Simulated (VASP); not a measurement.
C: electric field gradients with LDA

C:

```
C
1.0
     0.00000    1.79521    1.79521
     1.79521    0.00000    1.79521
     1.79521    1.79521    0.00000
C
2
Direct
  0.50000 0.50000 0.50000
  0.75000 0.75000 0.75000
```

- Program: VASP 6.6.1
- Task: electric field gradients
- Functional: LDA
- Potentials or basis: VASP PAW LDA potentials, release 64 (C_h)
- Cutoff: 1000 eV
- k mesh: 20 × 20 × 20
- Occupations: fermi-dirac, width 0.08 eV
- Spin: no spin polarisation
- Dipole correction: no
- Further INCAR settings: ALGO = Normal; EDIFF = 1e-08; NBANDS = 11

```yaml
Pressure: -20.2 GPa
Band_gap_on_the_k_mesh: 4.06 eV (least direct gap 5.49 eV)
Largest_electric_field_gradient_by_atom: under 0.05 V/Å² on every atom
```

Levels at points of the mesh, in eV from the valence-band top:
```csv
k point,band 1,band 2,band 3,band 4,band 5,band 6,band 7,band 8,band 9
"(0.00, 0.00, 0.00)",-21.06,0.00,0.00,0.00,5.49,5.49,5.49,13.10,18.75
"(0.50, 0.00, 0.00)",-15.33,-13.14,-2.74,-2.74,8.30,8.30,8.74,15.22,21.23
"(0.50, 0.50, 0.00)",-12.47,-12.47,-6.17,-6.17,4.66,4.66,16.32,16.32,22.55
```

Wall time 40 s on 1 thread of Intel(R) Xeon(R) Platinum 8488C (Sapphire Rapids), on a shared host, peak memory 0.18 GiB.

Caveat: the cell stands under tension. A k mesh can miss the band edges.
